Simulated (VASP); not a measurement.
# GaP (sol2) (Imm2) in VASP: further runs

The runs below take GaP (sol2) through relaxation of the atoms, with PBEsol.

Program: VASP 6.6.1. These are calculated values, not measurements. Logs are shortened: lines on timing, memory, paths and dates and some standing lists are left out, and cuts for length are marked.

## Step 1: The cell of the first run

It takes space group Imm2 (No. 44, orthorhombic). Conventional cell: a = 3.807 Å, b = 3.855 Å, c = 5.452 Å, α = 90.00°, β = 90.00°, γ = 90.00°. Ga (site symmetry mm2) has 4 P at 2.34 to 2.36 Å within 3.1 Å. Within 3.1 Å of P (site symmetry mm2) lie 4 Ga at 2.34 to 2.36 Å.

## Step 2: Relaxation of the atoms, PBEsol (strained cell)

Input file INCAR:

```
SYSTEM = GaP
PREC = Accurate ; ENCUT = 450
EDIFF = 1E-7 ; ISMEAR = 0
SIGMA = 0.02 ; LREAL = .FALSE.
LASPH = .TRUE. ; NELM = 120
ALGO = Normal ; ISIF = 2
LWAVE = .FALSE. ; LCHARG = .FALSE.
GGA = PS ; IBRION = 2
NSW = 60 ; EDIFFG = -0.002
GGA_COMPAT = .FALSE. ; NELMIN = 4
```

Input file KPOINTS:

```
regular mesh
0
G
  8 8 8
  0 0 0
```

Input file POSCAR:

```
GaP
1.0
   -0.0169964822      2.7092392555      2.7262357376
    2.7092392555     -0.0169964822      2.7262357376
    2.6922427733      2.6922427733      0.0000000000
Ga P
1 1
Direct
    0.0000000000      0.0000000000      0.0000000000
    0.2500000000      0.2500000000      0.2500000000
```

Potentials or basis: VASP PAW PBE potentials, release 64 (Ga_d, P).

Started as:

```console
> cat potpaw_PBE.64/Ga_d/POTCAR potpaw_PBE.64/P/POTCAR > POTCAR
> mpirun -np 1 vasp_std > vasp.out
```

OUTCAR:

```text
SYSTEM = GaP
   PREC = Accurate
   ENCUT = 450
   EDIFF = 1E-7
   ISMEAR = 0
   LREAL = .FALSE.
   LASPH = .TRUE.
   NELM = 120
   ISIF = 2
   GGA = PS
   IBRION = 2
   NSW = 60
   EDIFFG = -0.002
   NELMIN = 4

 ion  position               nearest neighbor table
   1  0.000  0.000  0.000-   2 2.34   2 2.34   2 2.36   2 2.36
   2  0.250  0.250  0.250-   1 2.34   1 2.34   1 2.36   1 2.36

  LATTYP: Found a body centered orthorhombic cell.
 ALAT       =     3.8074062432
 B/A-ratio  =     1.0126262627
 C/A-ratio  =     1.4320697942

  Lattice vectors:

 A1 = (   0.0169964822,  -2.7092392555,  -2.7262357376)
 A2 = (  -0.0169964822,   2.7092392555,  -2.7262357376)
 A3 = (   2.7092392555,  -0.0169964822,   2.7262357376)

Analysis of symmetry for initial positions (statically):
=====================================================================
 Subroutine PRICEL returns:
 Original cell was already a primitive cell.

 Routine SETGRP: Setting up the symmetry group for a
 body centered orthorhombic supercell.

 Subroutine GETGRP returns: Found  4 space group operations
 (whereof  4 operations were pure point group operations)
 out of a pool of  8 trial point group operations.

The static configuration has the point symmetry C_2v.

Analysis of symmetry for dynamics (positions and initial velocities):
=====================================================================
 Subroutine PRICEL returns:
 Original cell was already a primitive cell.

 Routine SETGRP: Setting up the symmetry group for a
 body centered orthorhombic supercell.

 Subroutine GETGRP returns: Found  4 space group operations
 (whereof  4 operations were pure point group operations)
 out of a pool of  8 trial point group operations.

The dynamic configuration has the point symmetry C_2v.

 Subroutine INISYM returns: Found  4 space group operations
 (whereof  4 operations are pure point group operations),
 and found     1 'primitive' translations

----------------------------------------------------------------------------------------

                                     Primitive cell

  volume of cell :      40.0194

  direct lattice vectors                    reciprocal lattice vectors
    -0.016996482  2.709239255  2.726235738    -0.183403069  0.183403069  0.183403069
     2.709239255 -0.016996482  2.726235738     0.183403069 -0.183403069  0.183403069
     2.692242773  2.692242773  0.000000000     0.185718764  0.185718764 -0.183403069

  length of vectors
     3.843517597  3.843517597  3.807406243     0.317663433  0.317663433  0.320342948

  position of ions in fractional coordinates (direct lattice)
     0.000000000  0.000000000  0.000000000
     0.250000000  0.250000000  0.250000000

  ion indices of the primitive-cell ions
   primitive index   ion index
                 1           1
                 2           2

----------------------------------------------------------------------------------------

 KPOINTS: regular mesh

Automatic generation of k-mesh.
 Grid dimensions read from file:
 generate k-points for:    8    8    8

 Generating k-lattice:

  Cartesian coordinates                     Fractional coordinates (reciprocal lattice)
    -0.022925384  0.022925384  0.022925384     0.125000000  0.000000000  0.000000000
     0.022925384 -0.022925384  0.022925384     0.000000000  0.125000000  0.000000000
     0.023214845  0.023214845 -0.022925384     0.000000000  0.000000000  0.125000000

  Length of vectors
     0.039707929  0.039707929  0.040042868

  Shift w.r.t. Gamma in fractional coordinates (k-lattice)
     0.000000000  0.000000000  0.000000000

 Subroutine IBZKPT returns following result:
 ===========================================

 Found     95 irreducible k-points:

 Following reciprocal coordinates:
            Coordinates               Weight
  0.000000  0.000000  0.000000      1.000000
  0.125000  0.000000  0.000000      4.000000
  0.250000  0.000000  0.000000      4.000000
  0.375000  0.000000  0.000000      4.000000
  0.500000  0.000000  0.000000      2.000000
  0.125000  0.125000  0.000000      2.000000
[... 16 lines left out ...]
  0.125000 -0.000000  0.125000      4.000000
  0.250000  0.000000  0.125000      8.000000
 [... further k-points ...]
   k-points           NKPTS =     95   k-points in BZ     NKDIM =     95   number of bands    NBANDS=     13
   number of dos      NEDOS =    301   number of ions     NIONS =      2
   total plane-waves  NPLWV =  21952
   dimension x,y,z NGX =    28 NGY =   28 NGZ =   28
   dimension x,y,z NGXF=    56 NGYF=   56 NGZF=   56
   ions per type =               1   1
   NGX,Y,Z   is equivalent  to a cutoff of  12.11, 12.11, 12.23 a.u.
   NGXF,Y,Z  is equivalent  to a cutoff of  24.22, 24.22, 24.45 a.u.
 SYSTEM =  GaP
   PREC   = accura    normal or accurate (medium, high low for compatibility)
   ISTART =      0    job   : 0-new  1-cont  2-samecut
   ICHARG =      2    charge: 1-file 2-atom 10-const
   ISPIN  =      1    spin polarized calculation?
   LNONCOLLINEAR =      F non collinear calculations
   LSORBIT =      F    spin-orbit coupling
   LASPH  =      T    aspherical Exc in radial PAW
   ENCUT  =  450.0 eV  33.07 Ry    5.75 a.u.   6.65  6.65  6.59*2*pi/ulx,y,z
   NELM   =    120;   NELMIN=  4; NELMDL= -5     # of ELM steps
   EDIFF  = 0.1E-06   stopping-criterion for ELM
   LREAL  =      F    real-space projection
   EDIFFG = -.2E-02   stopping-criterion for IOM
   NSW    =     60    number of steps for IOM
   IBRION =      2    ionic relax: 0-MD 1-quasi-New 2-CG
   NFREE  =      1    steps in history (QN), initial steepest desc. (CG)
   ISIF   =      2    stress and relaxation
   ISYM   =      2    0-nonsym 1-usesym 2-fastsym
   POTIM  = 0.5000    time-step for ionic-motion
   TEBEG  =    0.0;   TEEND  =   0.0 temperature during run
   PSTRESS=    0.0 pullay stress
   NELECT =      18.0000    total number of electrons
   NUPDOWN=      -1.0000    fix difference up-down
   EMIN   =  10.00;   EMAX   =-10.00  energy-range for DOS
   EFERMI =   0.00;   METHOD = LEGACY
   ISMEAR =     0;   SIGMA  =   0.02  broadening in eV -4-tet -1-fermi 0-gaus
   EFERMI_NEDOS =   21; number of points for ismear=-14 and -15
   IALGO  =     38    algorithm
   IMIX   =      4    mixing-type and parameters
     AMIX     =   0.40;   BMIX     =  1.00
     AMIX_MAG =   1.60;   BMIX_MAG =  1.00
  volume/ion in A,a.u.               =      20.01       135.03
  Fermi-wavevector in a.u.,A,eV,Ry     =   1.254321  2.370323 21.406330  1.573321
  Thomas-Fermi vector in A             =   2.388131
   LORBIT       =      0    0 simple, 1 ext, 2 COOP (PROOUT), +10 PAW based schemes
   GGA     = PS    functional components
   LHFCALC =     F    Hartree Fock is set to
   AEXX    =    0.0000 exact exchange contribution
   IVDW    =     0    specifies the selected vdW correction
   LEPSILON=     F    determine dielectric tensor
   LRPA    =     F    only Hartree local field effects (RPA)
 conjugate gradient relaxation of ions
 non-spin polarized calculation
 Gauss-broadening in eV      SIGMA  =   0.02
  energy-cutoff  :      450.00
  volume of cell :       40.02
 maximum number of plane-waves:       891
   NGX = 13   NGY = 13   NGZ = 13

--------------------------------------- Ionic step        1  -------------------------------------------

 number of electron      18.0000011 magnetization

 Free energy of the ion-electron system (eV)
  ---------------------------------------------------
  ext. energy  EPLUGINS =         0.00000000
  ---------------------------------------------------
  free energy    TOTEN  =        -9.91825855 eV

  energy without entropy =       -9.91825855  energy(sigma->0) =       -9.91825855

------------------------ aborting loop because EDIFF is reached ----------------------------------------

  FORCE on cell =-STRESS in cart. coord.  units (eV):
  Direction    XX          YY          ZZ          XY          YZ          ZX
  --------------------------------------------------------------------------------------
  -------------------------------------------------------------------------------------
  Total        0.1119778      0.1119778     -0.0086221      0.2902215      0.0000000      0.0000000
  in kB        4.4830281      4.4830281     -0.3451843     11.6190101      0.0000000      0.0000000
  external PRESSURE =       2.8736240 kB  Pullay stress =       0.0000000 kB
[... 57 lines left out ...]
  energy  without entropy=       -9.9187297799  energy(sigma->0) =       -9.91872978

--------------------------------------- Ionic step        3  -------------------------------------------

 number of electron      18.0000010 magnetization

 Free energy of the ion-electron system (eV)
  ---------------------------------------------------
  ext. energy  EPLUGINS =         0.00000000
  ---------------------------------------------------
  free energy    TOTEN  =        -9.91872999 eV

  energy without entropy =       -9.91872999  energy(sigma->0) =       -9.91872999

 E-fermi :   4.9141     XC(G=0): -10.0733

 val. band max:        4.7502419934   @ k =   0.0000   0.0000   0.0000
 cond. band min:       6.1646765572   @ k =   0.5000  -0.0000   0.5000
 fundamental gap:      1.4144345638
 Fermi energy:         4.9141399080

 k-point     1 :       0.0000    0.0000    0.0000
  band No.  band energies     occupation
      1      -9.8766      2.00000
      2      -9.8749      2.00000
      3      -9.8744      2.00000
      4      -9.7714      2.00000
      5      -9.7707      2.00000
      6      -7.9247      2.00000
      7       4.6483      2.00000
      8       4.6611      2.00000
      9       4.7502      2.00000
     10       6.5240      0.00000
     11       8.4319      0.00000
     12       8.5268      0.00000
     13       8.5817      0.00000
[... 353 lines left out ...]
 k-point    24 :       0.2500    0.0000    0.1250
  band No.  band energies     occupation
      1      -9.9232      2.00000
      2      -9.8574      2.00000
      3      -9.8549      2.00000
      4      -9.7790      2.00000
      5      -9.7644      2.00000
      6      -7.1925      2.00000
      7       1.3420      2.00000
      8       3.4963      2.00000
      9       3.5830      2.00000
     10       7.5911      0.00000
     11       8.6272      0.00000
     12      10.2256      0.00000
     13      10.3238      0.00000

 [... further k-points ...]
[... 5 lines left out ...]
  --------------------------------------------------------------------------------------
  -------------------------------------------------------------------------------------
  Total        0.1082675      0.1082675     -0.0126898      0.2149707      0.0000000      0.0000000
  in kB        4.3344854      4.3344854     -0.5080376      8.6063456      0.0000000      0.0000000
  external PRESSURE =       2.7203111 kB  Pullay stress =       0.0000000 kB
[... 17 lines left out ...]
  FREE ENERGIE OF THE ION-ELECTRON SYSTEM (eV)
  ---------------------------------------------------
  free  energy   TOTEN  =        -9.9187299878 eV

  energy  without entropy=       -9.9187299878  energy(sigma->0) =       -9.91872999

 reached required accuracy - stopping structural energy minimisation
```

Wall time 99 s (1 thread of Intel Xeon 8259CL, shared host); peak memory 0.19 GiB.

Results:

- Free energy: -9.9187 eV
- Energy gained by relaxing: 0.2 meV/atom
- Ionic steps: 3
- Pressure after relaxing: 0.3 GPa
- Band gap on the k mesh: 1.41 eV, indirect (least direct gap 1.77 eV)

The path:
```csv
step,energy change (eV),largest force (eV/Å),pressure (GPa)
1,0.0000,0.0978,0.29
2,-0.0005,0.0021,0.27
3,-0.0005,0.0000,0.27
```

Final structure:
```
CELL_PARAMETERS angstrom
-0.01700 2.70924 2.72624
2.70924 -0.01700 2.72624
2.69224 2.69224 0.00000
ATOMIC_POSITIONS crystal
Ga 0.99912 0.99912 0.00088
P 0.25088 0.25088 0.24912
```

Caveat: the cell differs from its parent crystal (strained cell); the PAW data sets were made with another functional, which shifts forces and pressure a little. A k mesh can miss the band edges.

## Step 3: Relaxation of the atoms, PBEsol (strained cell)

Input file INCAR:

```
ALGO     = Normal         # electronic algorithm
EDIFF    = 1E-7           # SCF threshold, eV
EDIFFG   = -0.002         # ionic threshold
ENCUT    = 450            # plane-wave cutoff, eV
GGA      = PS             # functional
GGA_COMPAT= F            
IBRION   = 2              # ionic algorithm
ISIF     = 2              # what is computed and relaxed
ISMEAR   = 0              # smearing method
LASPH    = T              # aspherical terms in the spheres
LCHARG   = F              # write CHGCAR
LREAL    = F              # projectors in reciprocal space
LWAVE    = F              # write WAVECAR
NELM     = 120            # most SCF steps
NELMIN   = 4            
NSW      = 60             # ionic steps
PREC     = Accurate       # precision mode
SIGMA    = 0.02           # smearing width, eV
```

Input file KPOINTS:

```
k-points
0
Gamma
  8 8 8
```

Input file POSCAR:

```
GaP
1.0
   -0.0144187372      2.7066615105      2.7310594888
    2.7066615105     -0.0144187372      2.7310594888
    2.6922427733      2.6922427733      0.0000000000
Ga P
1 1
Direct
   -0.0007734219     -0.0007734219      0.0007734219
    0.2507734219      0.2507734219      0.2492265781
```

Potentials or basis: VASP PAW PBE potentials, release 64 (Ga_d, P).

Started as:

```console
> cat potpaw_PBE.64/Ga_d/POTCAR potpaw_PBE.64/P/POTCAR > POTCAR
> mpirun -np 1 vasp_std > vasp.out
```

It took 91 s on 1 thread of Intel Xeon 8259CL, shared host; peak memory 0.18 GiB.

Results (log left out):

| Property | Result |
| --- | --- |
| Free energy | -9.9188 eV |
| Energy gained by relaxing | 0.0 meV/atom |
| Ionic steps | 2 |
| Pressure after relaxing | 0.3 GPa |
| Band gap on the k mesh | 1.41 eV, indirect (least direct gap 1.78 eV) |

Stress tensor (GPa, compression positive):
```
 0.51  0.73  0.00
 0.73  0.51  0.00
 0.00  0.00 -0.18
```

Final structure:
```
CELL_PARAMETERS angstrom
-0.01442 2.70666 2.73106
2.70666 -0.01442 2.73106
2.69224 2.69224 0.00000
ATOMIC_POSITIONS crystal
Ga 0.99925 0.99925 0.00075
P 0.25075 0.25075 0.24925
```

Levels at points of the mesh, in eV from the valence-band top:
```tsv
k point	band 6	band 7	band 8	band 9	band 10	band 11	band 12	band 13
(0.00, 0.00, 0.00)	-12.67	-0.10	-0.09	0.00	1.78	3.69	3.78	3.82
(0.50, 0.00, 0.00)	-10.57	-6.84	-1.24	-1.12	1.61	4.57	4.67	8.08
(0.50, 0.50, 0.00)	-9.65	-6.96	-2.84	-2.71	1.44	1.73	10.56	10.60
(0.00, 0.00, 0.50)	-10.52	-6.81	-1.25	-1.21	1.50	4.54	4.58	8.02
(0.50, 0.00, 0.50)	-9.60	-6.90	-2.84	-2.83	1.41	1.61	10.55	10.56
```

Caveat: the cell differs from its parent crystal (strained cell); the PAW data sets were made with another functional, which shifts forces and pressure a little.
